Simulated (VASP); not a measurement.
# BN (R3m) in VASP: a series of runs

BN is run at these levels: PBE-based screened hybrid with 25 % exact exchange; tasks: single point.

Everything below comes from runs of VASP 6.6.1. Logs are shortened: lines on timing, memory, paths and dates and some standing lists are left out, and cuts for length are marked.

## Step 1: The cell of the first run

Symmetry: R3m, No. 160, trigonal system. Conventional cell: a = 2.502 Å, b = 2.502 Å, c = 10.119 Å, α = 90.00°, β = 90.00°, γ = 120.00°. Within 1.9 Å of N (site symmetry 3m) lie 3 B at 1.44 Å. Within 1.9 Å of B (site symmetry 3m) lie 3 N at 1.44 Å.

## Step 2: Single point, PBE-based screened hybrid with 25 % exact exchange

POSCAR

```
BN
1.0
    1.2511217832      0.7223354983      3.3729344033
   -1.2511217832      0.7223354983      3.3729344033
    0.0000000000     -1.4446709966      3.3729344033
N B
1 1
Direct
    0.6672382000      0.6672382000      0.6672382000
    0.0003288000      0.0003288000      0.0003288000
```

INCAR.step1

```
  PREC = Accurate
  ENCUT = 520
  EDIFF = 1E-5
  ISMEAR = -1
  SIGMA = 0.05
  LREAL = False
  LASPH = True
  NELM = 80
  ALGO = Normal
  ISIF = 2
  LWAVE = True
  LCHARG = False
  NBANDS = 11
  GGA = PE
```

INCAR.step2

```
  PREC = Accurate
  ENCUT = 520
  EDIFF = 1E-7
  ISMEAR = -1
  SIGMA = 0.05
  LREAL = False
  LASPH = True
  NELM = 80
  ALGO = Normal
  ISIF = 2
  LWAVE = False
  LCHARG = False
  GGA = PE
  LHFCALC = True
  AEXX = 0.25
  HFSCREEN = 0.3
  PRECFOCK = Normal
  NBANDS = 11
  ISTART = 1
```

KPOINTS

```
regular mesh
0
Gamma
  6 6 6
```

Potentials or basis: VASP PAW PBE potentials, release 64 (N, B).

Run with:

```bash
cat potpaw_PBE.64/N/POTCAR potpaw_PBE.64/B/POTCAR > POTCAR
cp INCAR.step1 INCAR
mpirun -np 1 vasp_std > vasp.out
cp INCAR.step2 INCAR
mpirun -np 1 vasp_std > vasp.out
```

OUTCAR:

```text
PREC = Accurate
   ENCUT = 520
   EDIFF = 1E-7
   ISMEAR = -1
   LREAL = False
   LASPH = True
   NELM = 80
   ISIF = 2
   GGA = PE
   LHFCALC = True
   AEXX = 0.25
   HFSCREEN = 0.3
   PRECFOCK = Normal
   ISTART = 1

 ion  position               nearest neighbor table
   1  0.667  0.667  0.667-   2 1.44   2 1.44   2 1.44
   2  0.000  0.000  0.000-   1 1.44   1 1.44   1 1.44

  LATTYP: Found a trigonal (rhomboedric) cell.
 ALAT       =     3.6692997666
 COS(alpha) =     0.7674786797

  Lattice vectors:

 A1 = (   1.2511217832,   0.7223354983,   3.3729344033)
 A2 = (  -1.2511217832,   0.7223354983,   3.3729344033)
 A3 = (   0.0000000000,  -1.4446709966,   3.3729344033)

Analysis of symmetry for initial positions (statically):
=====================================================================
 Subroutine PRICEL returns:
 Original cell was already a primitive cell.

 Routine SETGRP: Setting up the symmetry group for a
 trigonal (rhombohedral) supercell.

 Subroutine GETGRP returns: Found  6 space group operations
 (whereof  6 operations were pure point group operations)
 out of a pool of 12 trial point group operations.

The static configuration has the point symmetry C_3v.

Analysis of symmetry for dynamics (positions and initial velocities):
=====================================================================
 Subroutine PRICEL returns:
 Original cell was already a primitive cell.

 Routine SETGRP: Setting up the symmetry group for a
 trigonal (rhombohedral) supercell.

 Subroutine GETGRP returns: Found  6 space group operations
 (whereof  6 operations were pure point group operations)
 out of a pool of 12 trial point group operations.

The dynamic configuration has the point symmetry C_3v.

 Subroutine INISYM returns: Found  6 space group operations
 (whereof  6 operations are pure point group operations),
 and found     1 'primitive' translations

----------------------------------------------------------------------------------------

                                     Primitive cell

  volume of cell :      18.2893

  direct lattice vectors                    reciprocal lattice vectors
     1.251121783  0.722335498  3.372934403     0.399641351  0.230733042  0.098825916
    -1.251121783  0.722335498  3.372934403    -0.399641351  0.230733042  0.098825916
     0.000000000 -1.444670997  3.372934403     0.000000000 -0.461466083  0.098825916

  length of vectors
     3.669299767  3.669299767  3.669299767     0.471929558  0.471929558  0.471929558

  position of ions in fractional coordinates (direct lattice)
     0.667238200  0.667238200  0.667238200
     0.000328800  0.000328800  0.000328800

  ion indices of the primitive-cell ions
   primitive index   ion index
                 1           1
                 2           2

----------------------------------------------------------------------------------------

 KPOINTS: regular mesh

Automatic generation of k-mesh.
 Grid dimensions read from file:
 generate k-points for:    6    6    6

 Generating k-lattice:

  Cartesian coordinates                     Fractional coordinates (reciprocal lattice)
     0.066606892  0.038455507  0.016470986     0.166666667  0.000000000  0.000000000
    -0.066606892  0.038455507  0.016470986     0.000000000  0.166666667  0.000000000
     0.000000000 -0.076911014  0.016470986     0.000000000  0.000000000  0.166666667

  Length of vectors
     0.078654926  0.078654926  0.078654926

  Shift w.r.t. Gamma in fractional coordinates (k-lattice)
     0.000000000  0.000000000  0.000000000

 Subroutine IBZKPT returns following result:
 ===========================================

 Found     32 irreducible k-points:

 Following reciprocal coordinates:
            Coordinates               Weight
  0.000000  0.000000  0.000000      1.000000
  0.166667 -0.000000  0.000000      6.000000
  0.333333 -0.000000  0.000000      6.000000
  0.500000 -0.000000 -0.000000      3.000000
  0.166667  0.166667  0.000000      6.000000
  0.333333  0.166667  0.000000     12.000000
[... 16 lines left out ...]
  0.500000  0.500000  0.166667      6.000000
 -0.333333  0.500000  0.166667     12.000000
 [... further k-points ...]
   k-points           NKPTS =     32   k-points in BZ     NKDIM =    216   number of bands    NBANDS=     11
   number of dos      NEDOS =    301   number of ions     NIONS =      2
   total plane-waves  NPLWV =  21952
   dimension x,y,z NGX =    28 NGY =   28 NGZ =   28
   dimension x,y,z NGXF=    56 NGYF=   56 NGZF=   56
   ions per type =               1   1
   NGX,Y,Z   is equivalent  to a cutoff of  12.69, 12.69, 12.69 a.u.
   NGXF,Y,Z  is equivalent  to a cutoff of  25.37, 25.37, 25.37 a.u.
 SYSTEM =  unknown system
   PREC   = accura    normal or accurate (medium, high low for compatibility)
   ISTART =      1    job   : 0-new  1-cont  2-samecut
   ICHARG =      0    charge: 1-file 2-atom 10-const
   ISPIN  =      1    spin polarized calculation?
   LNONCOLLINEAR =      F non collinear calculations
   LSORBIT =      F    spin-orbit coupling
   LASPH  =      T    aspherical Exc in radial PAW
   ENCUT  =  520.0 eV  38.22 Ry    6.18 a.u.   6.82  6.82  6.82*2*pi/ulx,y,z
   NELM   =     80;   NELMIN=  2; NELMDL=  0     # of ELM steps
   EDIFF  = 0.1E-06   stopping-criterion for ELM
   LREAL  =      F    real-space projection
   EDIFFG = 0.1E-05   stopping-criterion for IOM
   NSW    =      0    number of steps for IOM
   IBRION =     -1    ionic relax: 0-MD 1-quasi-New 2-CG
   NFREE  =      0    steps in history (QN), initial steepest desc. (CG)
   ISIF   =      2    stress and relaxation
   ISYM   =      3    0-nonsym 1-usesym 2-fastsym
   POTIM  = 0.5000    time-step for ionic-motion
   TEBEG  =    0.0;   TEEND  =   0.0 temperature during run
   PSTRESS=    0.0 pullay stress
   NELECT =       8.0000    total number of electrons
   NUPDOWN=      -1.0000    fix difference up-down
   EMIN   =  10.00;   EMAX   =-10.00  energy-range for DOS
   EFERMI =   0.00;   METHOD = LEGACY
   ISMEAR =    -1;   SIGMA  =   0.05  broadening in eV -4-tet -1-fermi 0-gaus
   EFERMI_NEDOS =   21; number of points for ismear=-14 and -15
   IALGO  =     38    algorithm
   IMIX   =      1    mixing-type and parameters
     AMIX     =   0.40;   BMIX     =  1.00
     AMIX_MAG =   1.60;   BMIX_MAG =  1.00
  volume/ion in A,a.u.               =       9.14        61.71
  Fermi-wavevector in a.u.,A,eV,Ry     =   1.242717  2.348395 21.012099  1.544346
  Thomas-Fermi vector in A             =   2.377059
   LORBIT       =      0    0 simple, 1 ext, 2 COOP (PROOUT), +10 PAW based schemes
   GGA     = PE    functional components
   LHFCALC =     T    Hartree Fock is set to
   PRECFOCK=normal    Normal, Fast or Accurate (Low or Medium for compatibility)
   ENCUT4O =  -1.0   cutoff for four orbital integrals eV
   NKREDX  =     1    reduce k-point grid by
   NKREDY  =     1    reduce k-point grid by
   NKREDZ  =     1    reduce k-point grid by
   AEXX    =    0.2500 exact exchange contribution
   HFSCREEN=    0.3000 screening length (either q_TF or 0.3 A-1)
   HFSCREENC=   0.3000 screening length for correlation (either q_TF or 0.3 A-1)
   ENCUTFOCK=  -1.0 apply spherical cutoff to Coloumb kernel
   IVDW    =     0    specifies the selected vdW correction
   LEPSILON=     F    determine dielectric tensor
   LRPA    =     F    only Hartree local field effects (RPA)
 non-spin polarized calculation
  energy-cutoff  :      520.00
  volume of cell :       18.29
 maximum number of plane-waves:       517
  NGX = 24; NGY = 24; NGZ = 24

 number of electron       8.0000000 magnetization

 Free energy of the ion-electron system (eV)
  ---------------------------------------------------
  ext. energy  EPLUGINS =         0.00000000
  ---------------------------------------------------
  free energy    TOTEN  =       -20.01224868 eV

  energy without entropy =      -20.01224868  energy(sigma->0) =      -20.01224868

 E-fermi :   2.5239     XC(G=0):  -8.3942

 val. band max:        1.4590789726   @ k =  -0.3333   0.3333   0.0000
 cond. band min:       6.7731159219   @ k =   0.5000   0.5000  -0.0000
 fundamental gap:      5.3140369493
 Fermi energy:         2.5238992698

 k-point     1 :       0.0000    0.0000    0.0000
  band No.  band energies     occupation
      1     -18.0550      2.00000
      2      -3.0928      2.00000
      3      -0.0591      2.00000
      4      -0.0591      2.00000
      5       7.5519      0.00000
      6      14.6276      0.00000
      7      14.6276      0.00000
      8      16.5476      0.00000
      9      17.7724      0.00000
     10      28.9209      0.00000
     11      31.0170      0.00000

 k-point     2 :       0.1667   -0.0000    0.0000
  band No.  band energies     occupation
      1     -17.4661      2.00000
      2      -2.4498      2.00000
      3      -2.1894      2.00000
      4      -1.0019      2.00000
      5       8.6097      0.00000
      6      14.3203      0.00000
      7      14.6229      0.00000
      8      16.9715      0.00000
      9      19.3737      0.00000
     10      26.0871      0.00000
     11      28.3457      0.00000

 k-point     3 :       0.3333   -0.0000    0.0000
  band No.  band energies     occupation
      1     -15.8862      2.00000
      2      -6.1124      2.00000
      3      -2.4591      2.00000
      4      -0.6435      2.00000
      5      10.0232      0.00000
      6      11.6452      0.00000
      7      14.2600      0.00000
      8      20.3367      0.00000
      9      22.1566      0.00000
     10      23.2715      0.00000
     11      25.5054      0.00000
[... 267 lines left out ...]
 k-point    23 :       0.5000    0.5000    0.1667
  band No.  band energies     occupation
      1     -15.7353      2.00000
      2      -6.0462      2.00000
      3      -2.5119      2.00000
      4      -1.9063      2.00000
      5       9.5745      0.00000
      6      13.0406      0.00000
      7      16.6366      0.00000
      8      20.6883      0.00000
      9      22.0219      0.00000
     10      23.2586      0.00000
     11      28.5580      0.00000

 k-point    24 :      -0.3333    0.5000    0.1667
  band No.  band energies     occupation
      1     -14.6187      2.00000
      2      -7.3322      2.00000
      3      -4.3929      2.00000
      4      -0.1649      2.00000
      5       7.9746      0.00000
      6      14.9246      0.00000
      7      16.6429      0.00000
      8      19.2363      0.00000
      9      22.5174      0.00000
     10      24.1652      0.00000
     11      25.7399      0.00000

 [... further k-points ...]

------------------------ aborting loop because EDIFF is reached ----------------------------------------

  FORCE on cell =-STRESS in cart. coord.  units (eV):
  Direction    XX          YY          ZZ          XY          YZ          ZX
  --------------------------------------------------------------------------------------
  -------------------------------------------------------------------------------------
  Total       -0.2839189     -0.2839189      0.2075117      0.0000000      0.0000000      0.0000000
  in kB      -24.8717996    -24.8717996     18.1783949      0.0000000      0.0000000      0.0000000
  external PRESSURE =     -10.5217348 kB  Pullay stress =       0.0000000 kB

 VOLUME and BASIS-vectors are now :
 -----------------------------------------------------------------------------
  energy-cutoff  :      520.00
  volume of cell :       18.29
      direct lattice vectors                 reciprocal lattice vectors
     1.251121783  0.722335498  3.372934403     0.399641351  0.230733042  0.098825916
    -1.251121783  0.722335498  3.372934403    -0.399641351  0.230733042  0.098825916
     0.000000000 -1.444670997  3.372934403     0.000000000 -0.461466083  0.098825916

 POSITION                                       TOTAL-FORCE (eV/Angst)
 -----------------------------------------------------------------------------------
      0.00000      0.00000      6.75165         0.000000      0.000000     -0.005720
      0.00000      0.00000      0.00333         0.000000      0.000000      0.005720
 -----------------------------------------------------------------------------------
    total drift:                               -0.000000     -0.000000      0.000060

  FREE ENERGIE OF THE ION-ELECTRON SYSTEM (eV)
  ---------------------------------------------------
  free  energy   TOTEN  =       -20.0122486808 eV

  energy  without entropy=      -20.0122486808  energy(sigma->0) =      -20.01224868
```

Wall time 26 min (1 thread of Intel Xeon Platinum 8259CL at 2.50GHz (Skylake/Cascade Lake), shared host); peak memory 0.26 GiB.

Results:

- Free energy: -20.0122 eV
- Pressure: -1.1 GPa
- Largest force: 0.006 eV/Å
- Band gap on the k mesh: 5.31 eV (least direct gap 5.85 eV)

Forces in eV/Å, atoms in the order of the input:
```
N    0.000  0.000 -0.006
B    0.000  0.000  0.006
```

Caveat: the k points lie up to 0.49 Å⁻¹ apart; the PAW data sets were made with another functional, which shifts forces and pressure a little.

## Step 3: Single point, PBE-based screened hybrid with 25 % exact exchange

This run uses another cell than the first one, of 10.79 Å³/atom.

POSCAR

```
BN
1.0
    1.2478752089      0.7204610878      3.9991203529
   -1.2478752089      0.7204610878      3.9991203529
    0.0000000000     -1.4409221756      3.9991203529
N B
1 1
Direct
    0.6671274924      0.6671274924      0.6671274924
    0.0004395076      0.0004395076      0.0004395076
```

INCAR.step1

```
SYSTEM = BN
PREC = Accurate ; ENCUT = 520
EDIFF = 1E-5 ; ISMEAR = -1
SIGMA = 0.05 ; LREAL = .FALSE.
LASPH = .TRUE. ; NELM = 100
ALGO = Normal ; ISIF = 2
LWAVE = .TRUE. ; LCHARG = .FALSE.
NBANDS = 11 ; GGA = PE
```

INCAR.step2

```
SYSTEM = BN
PREC = Accurate ; ENCUT = 520
EDIFF = 1E-7 ; ISMEAR = -1
SIGMA = 0.05 ; LREAL = .FALSE.
LASPH = .TRUE. ; NELM = 100
ALGO = Normal ; ISIF = 2
LWAVE = .FALSE. ; LCHARG = .FALSE.
GGA = PE ; LHFCALC = .TRUE.
AEXX = 0.25 ; HFSCREEN = 0.3
PRECFOCK = Normal ; NBANDS = 11
ISTART = 1
```

KPOINTS

```
regular mesh
0
G
  6 6 6
  0 0 0
```

Potentials or basis: VASP PAW PBE potentials, release 64 (N, B).

Run with:

```bash
cat potpaw_PBE.64/N/POTCAR potpaw_PBE.64/B/POTCAR > POTCAR
cp INCAR.step1 INCAR
mpirun -np 1 vasp_std > vasp.out
cp INCAR.step2 INCAR
mpirun -np 1 vasp_std > vasp.out
```

Run time: 27 min. Hardware: 1 thread of Intel Xeon Platinum 8259CL at 2.50GHz (Skylake/Cascade Lake), shared host; peak memory 0.26 GiB.

The run converged. Its results:

- Free energy: -20.0270 eV
- Pressure: 0.2 GPa
- Band gap on the k mesh: 5.33 eV (least direct gap 5.87 eV)

Stress tensor (GPa, compression positive):
```
 0.34  0.00  0.00
 0.00  0.34  0.00
 0.00  0.00 -0.12
```

Levels at points of the mesh, in eV from the valence-band top:
```tsv
k point	band 1	band 2	band 3	band 4	band 5	band 6	band 7	band 8	band 9
(0.00, 0.00, 0.00)	-19.49	-5.32	-1.56	-1.56	5.33	13.17	13.17	14.62	15.68
(0.50, 0.00, 0.00)	-16.10	-9.81	-4.59	-0.88	6.17	11.07	13.60	14.85	19.88
(0.50, 0.50, 0.00)	-16.09	-9.78	-4.60	-1.08	5.62	11.29	14.51	16.62	19.60
(0.50, 0.50, 0.50)	-19.43	-6.12	-1.56	-1.56	9.24	12.10	13.16	13.16	16.51
```

Caveat: the k points lie up to 0.49 Å⁻¹ apart; the PAW data sets were made with another functional, which shifts forces and pressure a little.
